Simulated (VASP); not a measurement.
# Cs2SiO6 (Fm-3m) in VASP: single point with PBE

Aim: the single point of Cs2SiO6 with PBE.

Program: VASP 6.6.1. These are calculated values, not measurements. Logs are shortened: lines on timing, memory, paths and dates and some standing lists are left out, and cuts for length are marked.

**1. The cell of the first run**

It takes space group Fm-3m (No. 225, cubic). The conventional cell has a = 8.486 Å, b = 8.486 Å, c = 8.486 Å, α = 90.00°, β = 90.00°, γ = 90.00°. Within 2.4 Å of Si (site symmetry m-3m) lie 6 O at 1.78 Å. Cs (site symmetry -43m) has 12 O at 3.02 Å and 4 Si at 3.67 Å within 4.0 Å. O (site symmetry 4mm) has 1 Si at 1.78 Å within 2.4 Å.

**2. Single point, PBE**

The input, INCAR:

```
SYSTEM = Cs2SiO6
ALGO = Normal
EDIFF = 1E-6
ENCUT = 600
GGA = PE
GGA_COMPAT = .False.
ISIF = 2
ISMEAR = -1
LASPH = .True.
LCHARG = .False.
LREAL = .False.
LWAVE = .False.
NBANDS = 39
NELM = 120
PREC = Accurate
SIGMA = 0.0168
```

The input, KPOINTS:

```
k-points
0
Gamma
  7 7 7
  0 0 0
```

The input, POSCAR:

```
Cs2SiO6
1.0
    0.0000000000      4.2432310000      4.2432310000
    4.2432310000      0.0000000000      4.2432310000
    4.2432310000      4.2432310000      0.0000000000
Si Cs O
1 2 6
Direct
    0.0000000000      0.0000000000      0.0000000000
    0.2500000000      0.2500000000      0.2500000000
    0.7500000000      0.7500000000      0.7500000000
    0.7900000000      0.2100000000      0.2100000000
    0.2100000000      0.7900000000      0.2100000000
    0.2100000000      0.7900000000      0.7900000000
    0.7900000000      0.2100000000      0.7900000000
    0.2100000000      0.2100000000      0.7900000000
    0.7900000000      0.7900000000      0.2100000000
```

Potentials or basis: VASP PAW PBE potentials, release 64 (Si, Cs_sv, O).

Run with:

```bash
> cat potpaw_PBE.64/Si/POTCAR potpaw_PBE.64/Cs_sv/POTCAR potpaw_PBE.64/O/POTCAR > POTCAR
> mpirun -np 1 vasp_std > vasp.out
```

OUTCAR:

```text
SYSTEM = Cs2SiO6
   EDIFF = 1E-6
   ENCUT = 600
   GGA = PE
   ISIF = 2
   ISMEAR = -1
   LASPH = .True.
   LREAL = .False.
   NELM = 120
   PREC = Accurate

 ion  position               nearest neighbor table
   1  0.000  0.000  0.000-   4 1.78   5 1.78   6 1.78   7 1.78   8 1.78   9 1.78
   2  0.250  0.250  0.250-
   3  0.750  0.750  0.750-
   4  0.790  0.210  0.210-   1 1.78
   5  0.210  0.790  0.210-   1 1.78
   6  0.210  0.790  0.790-   1 1.78
   7  0.790  0.210  0.790-   1 1.78
   8  0.210  0.210  0.790-   1 1.78
   9  0.790  0.790  0.210-   1 1.78

  LATTYP: Found a face centered cubic cell.
 ALAT       =     8.4864620000

  Lattice vectors:

 A1 = (   0.0000000000,   4.2432310000,   4.2432310000)
 A2 = (   4.2432310000,   0.0000000000,   4.2432310000)
 A3 = (   4.2432310000,   4.2432310000,   0.0000000000)

Analysis of symmetry for initial positions (statically):
=====================================================================
 Subroutine PRICEL returns:
 Original cell was already a primitive cell.

 Routine SETGRP: Setting up the symmetry group for a
 face centered cubic supercell.

 Subroutine GETGRP returns: Found 48 space group operations
 (whereof 48 operations were pure point group operations)
 out of a pool of 48 trial point group operations.

The static configuration has the point symmetry O_h .

Analysis of symmetry for dynamics (positions and initial velocities):
=====================================================================
 Subroutine PRICEL returns:
 Original cell was already a primitive cell.

 Routine SETGRP: Setting up the symmetry group for a
 face centered cubic supercell.

 Subroutine GETGRP returns: Found 48 space group operations
 (whereof 48 operations were pure point group operations)
 out of a pool of 48 trial point group operations.

The dynamic configuration has the point symmetry O_h .

 Subroutine INISYM returns: Found 48 space group operations
 (whereof 48 operations are pure point group operations),
 and found     1 'primitive' translations

----------------------------------------------------------------------------------------

                                     Primitive cell

  volume of cell :     152.7988

  direct lattice vectors                    reciprocal lattice vectors
     0.000000000  4.243231000  4.243231000    -0.117834735  0.117834735  0.117834735
     4.243231000  0.000000000  4.243231000     0.117834735 -0.117834735  0.117834735
     4.243231000  4.243231000  0.000000000     0.117834735  0.117834735 -0.117834735

  length of vectors
     6.000834828  6.000834828  6.000834828     0.204095748  0.204095748  0.204095748

  position of ions in fractional coordinates (direct lattice)
     0.000000000  0.000000000  0.000000000
     0.250000000  0.250000000  0.250000000
     0.750000000  0.750000000  0.750000000
     0.790000000  0.210000000  0.210000000
     0.210000000  0.790000000  0.210000000
     0.210000000  0.790000000  0.790000000
     0.790000000  0.210000000  0.790000000
     0.210000000  0.210000000  0.790000000
     0.790000000  0.790000000  0.210000000

  ion indices of the primitive-cell ions
   primitive index   ion index
                 1           1
                 2           2
                 3           3
                 4           4
                 5           5
                 6           6
                 7           7
                 8           8
                 9           9

----------------------------------------------------------------------------------------

 KPOINTS: k-points

Automatic generation of k-mesh.
 Grid dimensions read from file:
 generate k-points for:    7    7    7

 Generating k-lattice:

  Cartesian coordinates                     Fractional coordinates (reciprocal lattice)
    -0.016833534  0.016833534  0.016833534     0.142857143  0.000000000  0.000000000
     0.016833534 -0.016833534  0.016833534     0.000000000  0.142857143  0.000000000
     0.016833534  0.016833534 -0.016833534     0.000000000  0.000000000  0.142857143

  Length of vectors
     0.029156535  0.029156535  0.029156535

  Shift w.r.t. Gamma in fractional coordinates (k-lattice)
     0.000000000  0.000000000  0.000000000

 Subroutine IBZKPT returns following result:
 ===========================================

 Found     20 irreducible k-points:

 Following reciprocal coordinates:
            Coordinates               Weight
  0.000000  0.000000  0.000000      1.000000
  0.142857  0.000000  0.000000      8.000000
  0.285714  0.000000  0.000000      8.000000
  0.428571  0.000000  0.000000      8.000000
  0.142857  0.142857  0.000000      6.000000
  0.285714  0.142857  0.000000     24.000000
[... 12 lines left out ...]
 -0.428571  0.428571  0.142857     24.000000
 -0.285714  0.428571  0.142857     24.000000
   k-points           NKPTS =     20   k-points in BZ     NKDIM =     20   number of bands    NBANDS=     39
   number of dos      NEDOS =    301   number of ions     NIONS =      9
   total plane-waves  NPLWV = 110592
   dimension x,y,z NGX =    48 NGY =   48 NGZ =   48
   dimension x,y,z NGXF=    96 NGYF=   96 NGZF=   96
   ions per type =               1   2   6
   NGX,Y,Z   is equivalent  to a cutoff of  13.30, 13.30, 13.30 a.u.
   NGXF,Y,Z  is equivalent  to a cutoff of  26.60, 26.60, 26.60 a.u.
 SYSTEM =  Cs2SiO6
   PREC   = accura    normal or accurate (medium, high low for compatibility)
   ISTART =      0    job   : 0-new  1-cont  2-samecut
   ICHARG =      2    charge: 1-file 2-atom 10-const
   ISPIN  =      1    spin polarized calculation?
   LNONCOLLINEAR =      F non collinear calculations
   LSORBIT =      F    spin-orbit coupling
   LASPH  =      T    aspherical Exc in radial PAW
   ENCUT  =  600.0 eV  44.10 Ry    6.64 a.u.  11.99 11.99 11.99*2*pi/ulx,y,z
   NELM   =    120;   NELMIN=  2; NELMDL= -5     # of ELM steps
   EDIFF  = 0.1E-05   stopping-criterion for ELM
   LREAL  =      F    real-space projection
   EDIFFG = 0.1E-04   stopping-criterion for IOM
   NSW    =      0    number of steps for IOM
   IBRION =     -1    ionic relax: 0-MD 1-quasi-New 2-CG
   NFREE  =      0    steps in history (QN), initial steepest desc. (CG)
   ISIF   =      2    stress and relaxation
   ISYM   =      2    0-nonsym 1-usesym 2-fastsym
   POTIM  = 0.5000    time-step for ionic-motion
   TEBEG  =    0.0;   TEEND  =   0.0 temperature during run
   PSTRESS=    0.0 pullay stress
   NELECT =      58.0000    total number of electrons
   NUPDOWN=      -1.0000    fix difference up-down
   EMIN   =  10.00;   EMAX   =-10.00  energy-range for DOS
   EFERMI =   0.00;   METHOD = LEGACY
   ISMEAR =    -1;   SIGMA  =   0.02  broadening in eV -4-tet -1-fermi 0-gaus
   EFERMI_NEDOS =   21; number of points for ismear=-14 and -15
   IALGO  =     38    algorithm
   IMIX   =      4    mixing-type and parameters
     AMIX     =   0.40;   BMIX     =  1.00
     AMIX_MAG =   1.60;   BMIX_MAG =  1.00
  volume/ion in A,a.u.               =      16.98       114.57
  Fermi-wavevector in a.u.,A,eV,Ry     =   1.185343  2.239974 19.116713  1.405039
  Thomas-Fermi vector in A             =   2.321539
   LORBIT       =      0    0 simple, 1 ext, 2 COOP (PROOUT), +10 PAW based schemes
   GGA     = PE    functional components
   LHFCALC =     F    Hartree Fock is set to
   AEXX    =    0.0000 exact exchange contribution
   IVDW    =     0    specifies the selected vdW correction
   LEPSILON=     F    determine dielectric tensor
   LRPA    =     F    only Hartree local field effects (RPA)
 non-spin polarized calculation
  energy-cutoff  :      600.00
  volume of cell :      152.80
 maximum number of plane-waves:      5116
   NGX = 23   NGY = 23   NGZ = 23

 number of electron      58.0000008 magnetization

 Free energy of the ion-electron system (eV)
  ---------------------------------------------------
  ext. energy  EPLUGINS =         0.00000000
  ---------------------------------------------------
  free energy    TOTEN  =       -42.90163775 eV

  energy without entropy =      -42.89644956  energy(sigma->0) =      -42.89904365

 E-fermi :  -0.2340     XC(G=0):  -9.3441

 val. band max:       -0.2522656376   @ k =   0.0000   0.0000   0.0000
 cond. band min:      -0.2041356186   @ k =  -0.2857   0.4286   0.1429
 fundamental gap:      0.0481300190
 Fermi energy:        -0.2340114465

 k-point     1 :       0.0000    0.0000    0.0000
  band No.  band energies     occupation
      1     -19.0494      2.00000
      2     -18.0700      2.00000
      3     -17.5022      2.00000
      4     -16.7271      2.00000
      5     -16.7271      2.00000
      6     -16.7271      2.00000
[... 31 lines left out ...]
     38       8.9333      0.00000
     39      10.4526      0.00000

 k-point     2 :       0.1429    0.0000    0.0000
  band No.  band energies     occupation
      1     -19.0016      2.00000
      2     -18.0814      2.00000
      3     -17.5808      2.00000
      4     -16.7252      2.00000
      5     -16.7252      2.00000
      6     -16.7058      2.00000
[... 31 lines left out ...]
     38       9.1106      0.00000
     39      10.4988      0.00000

 k-point     3 :       0.2857    0.0000    0.0000
  band No.  band energies     occupation
      1     -18.8694      2.00000
      2     -18.1331      2.00000
      3     -17.7439      2.00000
      4     -16.7208      2.00000
      5     -16.7208      2.00000
      6     -16.6696      2.00000
[... 31 lines left out ...]
     38       9.5390      0.00000
     39      10.5579      0.00000

 k-point     4 :       0.4286    0.0000    0.0000
  band No.  band energies     occupation
      1     -18.7061      2.00000
      2     -18.2496      2.00000
      3     -17.8490      2.00000
      4     -16.7172      2.00000
      5     -16.7172      2.00000
      6     -16.6480      2.00000
[... 31 lines left out ...]
     38       9.7700      0.00000
     39      10.5487      0.00000
[... 586 lines left out ...]
     38      10.1011      0.00000
     39      10.3312      0.00000

 k-point    19 :      -0.4286    0.4286    0.1429
  band No.  band energies     occupation
      1     -18.4997      2.00000
      2     -18.1889      2.00000
      3     -18.1738      2.00000
      4     -16.7560      2.00000
      5     -16.7128      2.00000
      6     -16.5869      2.00000
[... 31 lines left out ...]
     38      10.5105      0.00000
     39      10.5186      0.00000

 k-point    20 :      -0.2857    0.4286    0.1429
  band No.  band energies     occupation
      1     -18.4402      2.00000
      2     -18.2581      2.00000
      3     -18.1733      2.00000
      4     -16.7540      2.00000
      5     -16.6702      2.00000
      6     -16.6261      2.00000
[... 31 lines left out ...]
     38      10.3842      0.00000
     39      10.6000      0.00000

------------------------ aborting loop because EDIFF is reached ----------------------------------------

  FORCE on cell =-STRESS in cart. coord.  units (eV):
  Direction    XX          YY          ZZ          XY          YZ          ZX
  --------------------------------------------------------------------------------------
  -------------------------------------------------------------------------------------
  Total        1.1395568      1.1395568      1.1395568      0.0000000      0.0000000      0.0000000
  in kB       11.9488619     11.9488619     11.9488619      0.0000000      0.0000000      0.0000000
  external PRESSURE =      11.9488619 kB  Pullay stress =       0.0000000 kB

 VOLUME and BASIS-vectors are now :
 -----------------------------------------------------------------------------
  energy-cutoff  :      600.00
  volume of cell :      152.80
      direct lattice vectors                 reciprocal lattice vectors
     0.000000000  4.243231000  4.243231000    -0.117834735  0.117834735  0.117834735
     4.243231000  0.000000000  4.243231000     0.117834735 -0.117834735  0.117834735
     4.243231000  4.243231000  0.000000000     0.117834735  0.117834735 -0.117834735

 POSITION                                       TOTAL-FORCE (eV/Angst)
 -----------------------------------------------------------------------------------
      0.00000      0.00000      0.00000         0.000000      0.000000      0.000000
      2.12162      2.12162      2.12162         0.000000      0.000000      0.000000
      6.36485      6.36485      6.36485         0.000000      0.000000      0.000000
      1.78216      4.24323      4.24323        -1.798749      0.000000      0.000000
      4.24323      1.78216      4.24323         0.000000     -1.798749      0.000000
      6.70430      4.24323      4.24323         1.798749      0.000000      0.000000
      4.24323      6.70430      4.24323         0.000000      1.798749      0.000000
      4.24323      4.24323      1.78216         0.000000      0.000000     -1.798749
      4.24323      4.24323      6.70430         0.000000      0.000000      1.798749
 -----------------------------------------------------------------------------------
    total drift:                               -0.000000     -0.000000      0.000000

  FREE ENERGIE OF THE ION-ELECTRON SYSTEM (eV)
  ---------------------------------------------------
  free  energy   TOTEN  =       -42.9016377505 eV

  energy  without entropy=      -42.8964495567  energy(sigma->0) =      -42.89904365
```

Wall time 3.1 min (1 thread of Intel Xeon 8481C, shared host); peak memory 0.38 GiB.

Results:

```yaml
Free_energy: -42.9016 eV
Pressure: 1.2 GPa
Largest_force: 1.799 eV/Å
Band_gap_on_the_k_mesh: 0.05 eV (least direct gap 0.13 eV)
```

Forces in eV/Å, atoms in the order of the input:
```
Si   0.000  0.000  0.000
Cs   0.000  0.000  0.000
Cs   0.000  0.000  0.000
O   -1.799  0.000  0.000
O    0.000 -1.799  0.000
O    1.799  0.000  0.000
O    0.000  1.799  0.000
O    0.000  0.000 -1.799
O    0.000  0.000  1.799
```

Caveat: spin-orbit coupling is left out, which moves the levels of the heavy elements; an odd mesh through Γ misses points on the zone boundary, where band edges can lie; forces of over 1 eV/Å act on the atoms, so gaps and moduli don't describe the material at rest.
